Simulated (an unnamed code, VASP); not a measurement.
Au: VASP beside the unnamed code

File INCAR:

```
SYSTEM = Au
PREC = Accurate ; ENCUT = 540
EDIFF = 1E-6 ; ISMEAR = 0
SIGMA = 0.1 ; LREAL = .FALSE.
LASPH = .TRUE. ; NELM = 120
ALGO = Normal ; ISIF = 2
LWAVE = .FALSE. ; LCHARG = .FALSE.
GGA = CA ; NBANDS = 26
GGA_COMPAT = .FALSE.
```

File KPOINTS:

```
Automatic mesh
0
G
  6 6 4
  0 0 0
```

The input POSCAR:

```
Au
1.0
    1.4113099650     -2.5559330250      0.0000000000
    1.4113099650      2.5559330250      0.0000000000
    0.0000000000      0.0000000000      4.8931696100
Au
2
Direct
    0.6653279700      0.3346720300      0.2500000000
    0.3346720300      0.6653279700      0.7500000000
```

Input for the unnamed code:

```yaml
crystal:
  lattice:
    - [1.411309965, -2.555933025, 0.0]
    - [1.411309965, 2.555933025, 0.0]
    - [0.0, 0.0, 4.89316961]
  atoms:
    - { symbol: Au, position: [0.66532797, 0.33467203, 0.25] }
    - { symbol: Au, position: [0.33467203, 0.66532797, 0.75] }
basis:
  ecutwfc: "31 Ry"
kpoints:
  mp_grid: { grid: [6, 6, 4] }
hamiltonian:
  xc: lda
scf:
  occupations: { method: gaussian, width: 0.1 }
output:
  forces: true
  stress: true
  eigenvalues: true
```

Alike in both runs: task single point; functional LDA; k mesh 6 × 6 × 4; occupations gaussian, width 0.1 eV; no spin polarisation.

```csv
,VASP,unnamed code
version,VASP 6.6.1,unnamed code
potentials or method,"VASP PAW LDA potentials, release 64 (Au_sv_GW)","scalar-relativistic, plane waves, PAW"
plane-wave cutoff (eV),540,422
valence electrons in the cell,38,38
```

|  | VASP | unnamed code | unnamed code less VASP |
| --- | --- | --- | --- |
| gap on the k mesh at the Fermi level (eV) | none | none | - |
| pressure (GPa) | -9.3 | -9.5 | -0.16 |
| traceless stress, the component that is largest in VASP (GPa) | -4.34 | -4.16 | +0.172 |
| rms of the force components (eV/Å) | 0.010 | 0.011 | +0.0016 |

LDA's correlation is that of Perdew and Zunger in VASP and of Perdew and Wang (1992) in the unnamed code. Atom by atom the forces differ by 0.002 eV/Å (rms over components). A gap of «none» marks a metal or a gap that the smearing closes.

The k mesh is coarse, so the values compare programs but aren't converged. Spin-orbit coupling is off throughout.

Time and hardware:

|  | VASP | unnamed code |
| --- | --- | --- |
| wall time | not given | 3 s |
| run on | 1 core | 1 thread |
| processor | Intel Xeon Platinum 8259CL (Skylake/Cascade Lake) | not recorded |
| launch command | `mpirun -np 1 vasp_std > vasp.out` | `dft run input.yaml --threads 1 --pin off --max-ram 1331MiB --backend cpu --events-out ev --progress --plain --runs-dir out` |

Each run was timed once on a shared host, so it is rough. A run may also have computed things that aren't shown. The unnamed code was a development build.
